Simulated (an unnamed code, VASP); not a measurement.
## Zr4W in VASP and in the unnamed code

INCAR

```
SYSTEM = Zr4W
  ALGO = Normal
  EDIFF = 1E-7
  EDIFFG = -0.04
  ENCUT = 600
  GGA = PE
  IBRION = 2
  ISIF = 3
  ISMEAR = 0
  LASPH = .True.
  LCHARG = .False.
  LREAL = .False.
  LWAVE = .False.
  NELM = 60
  NSW = 90
  PREC = Accurate
  SIGMA = 0.1
```

KPOINTS

```
k-points
0
Gamma
  4 4 4
  0 0 0
```

POSCAR

```
Zr4W
1.0
    4.3718290000      0.0000000000      0.0000000000
    0.0000000000      4.3718290000      0.0000000000
    0.0000000000      0.0000000000      4.3718290000
Zr W
4 1
Direct
    0.5000000000      0.0000000000      0.0000000000
    0.0000000000      0.5000000000      0.0000000000
    0.0000000000      0.0000000000      0.5000000000
    0.0000000000      0.0000000000      0.0000000000
    0.5000000000      0.5000000000      0.5000000000
```

Input for the unnamed code:

```yaml
crystal:
  lattice:
    - [4.371829, 0.0, 0.0]
    - [0.0, 4.371829, 0.0]
    - [0.0, 0.0, 4.371829]
  atoms:
    - { symbol: Zr, position: [0.5, 0.0, 0.0] }
    - { symbol: Zr, position: [0.0, 0.5, 0.0] }
    - { symbol: Zr, position: [0.0, 0.0, 0.5] }
    - { symbol: Zr, position: [0.0, 0.0, 0.0] }
    - { symbol: W, position: [0.5, 0.5, 0.5] }
basis:
  ecutwfc: 420
kpoints:
  mp_grid: { grid: [4, 4, 4] }
hamiltonian:
  xc: pbe
scf:
  occupations: { method: gaussian, width: 0.1 }
  lower_state_search: "off"
output:
  forces: true
  stress: true
  eigenvalues: true
relax:
  adjacent_minimum: "off"
  f_tol: 0.04
  max_steps: 70
  cell: { stress_tol: 0.4 }
```

Alike in both runs: task relaxation of cell and atoms; functional PBE; k mesh 4 × 4 × 4; occupations gaussian, width 0.1 eV; no spin polarisation.

```csv
,VASP,unnamed code
version,VASP 6.6.1,unnamed code
potentials or method,"VASP PAW PBE potentials, release 64 (Zr_sv, W_sv), cutoff 600 eV","scalar-relativistic, plane waves, PAW"
valence electrons in the cell,62,62
```

The unnamed code gave:

| Property | Result |
| --- | --- |
| gap on the k mesh at the Fermi level, each at its own relaxed structure (eV) | none |
| relaxed volume (Å³/atom) | 24.96 |
| relaxed length of the cell vector where the two differ most in proportion (Å) | 4.997 |

Estimate VASP's values.

gap on the k mesh at the Fermi level, each at its own relaxed structure (eV): none; relaxed volume (Å³/atom): 25.04; relaxed length of the cell vector where the two differ most in proportion (Å): 5.002.

A gap of «none» marks a metal or a gap that the smearing closes.

Spin-orbit coupling is off throughout. Noted on VASP's run: the volume moved by over 15 %.

Cost of the runs:

|  | VASP | unnamed code |
| --- | --- | --- |
| wall time | not given | 13 s |
| run on | 1 core | 1 thread |
| processor | Intel Xeon 8259CL | Intel Xeon 6975P-C (Granite Rapids) |
| launch command | `mpirun -np 1 vasp_std > vasp.out` | `dft run input.yaml --threads 1 --pin off --max-ram 2048MiB --backend cpu --events-out ev --progress --plain --runs-dir out` |

Each time is that of a single run on a shared host, so it is rough. The unnamed code's time covers its whole relaxation, of 8 steps. The unnamed code was a development build.
